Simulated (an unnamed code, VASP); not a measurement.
# PbS: VASP beside the unnamed code

```
Pb S
1.0
     0.00000    2.95333    2.95333
     2.95333    0.00000    2.95333
     2.95333    2.95333    0.00000
Pb S
1 1
Cartesian
  0.0000 0.0000 0.0000
  2.9533 2.9533 2.9533
```

Alike in both runs: task single point; functional PBE; k mesh 5 × 5 × 5; occupations fermi-dirac, width 0.012 eV; no spin polarisation.

|  | VASP | unnamed code |
| --- | --- | --- |
| version | VASP 6.6.1 | unnamed code |
| potentials or method | VASP PAW PBE potentials, release 64 (Pb_d, S), cutoff 500 eV | PAW plane waves |
| valence electrons in the cell | 20 | 20 |

```tsv
	VASP	unnamed code	unnamed code less VASP
pressure (GPa)	2.7	2.8	+0.08
```

With one functional, cell and mesh, what is left measures potentials, basis and numerics.

Neither program's run includes spin-orbit coupling.

How long it took:

- unnamed code: 26 s of wall time on 1 thread of an Arm Neoverse V1, started by `dft run input.yaml --threads 1 --pin off --max-ram 2560MiB --backend cpu --events-out ev --progress --plain --runs-dir out`.

Each time is that of a single run on a host shared with other jobs, which can slow it. A time includes anything else that the run computed. The unnamed code was a development build. These times show the scale of the cost.
